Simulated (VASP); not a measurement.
A run of VASP 6.6.1:

The input INCAR:

```
SYSTEM = BP
PREC = Accurate
ENCUT = 450
EDIFF = 1E-7
ISMEAR = 0
SIGMA = 0.05
LREAL = .False.
LASPH = .True.
NELM = 120
ALGO = Normal
ISIF = 2
LWAVE = .False.
LCHARG = .False.
LDIPOL = .True.
IDIPOL = 3
DIPOL = 0.5 0.5 0.364
GGA = PE
IVDW = 12
IBRION = 2
NSW = 40
EDIFFG = -0.003
GGA_COMPAT = .False.
NELMIN = 4
NELMDL = -8
```

Contents of KPOINTS:

```
regular mesh
0
Gamma
  9 9 1
  0 0 0
```

POSCAR

```
BP
1.0
    3.2059829897      0.0000000000      0.0000000000
   -1.6029914949      2.7764627132      0.0000000000
    0.0000000000      0.0000000000     17.5000000000
B P
2 2
Selective dynamics
Direct
    0.3333333333      0.6666666667      0.2569657022  F F T
    0.5000000000      1.3333333333      0.4702219207  F F T
    0.6666666667      0.3333333333      0.2571428571  F F F
    0.1666666667      1.6666666667      0.4700530332  F F T
```

Potentials or basis: VASP PAW PBE potentials, release 64 (B, P).

The run is started by

```console
$ cat potpaw_PBE.64/B/POTCAR potpaw_PBE.64/P/POTCAR > POTCAR
$ mpirun -np 1 vasp_std > vasp.out
```

Hardware: 1 thread of Intel Xeon 8259CL, on a shared host.

Q: How long does it take, and how much memory?

A: Wall time 17 min on 1 thread of Intel Xeon 8259CL, on a shared host, peak memory 0.3 GiB. Counts: scf iterations 141, k points 41, ion steps 14.
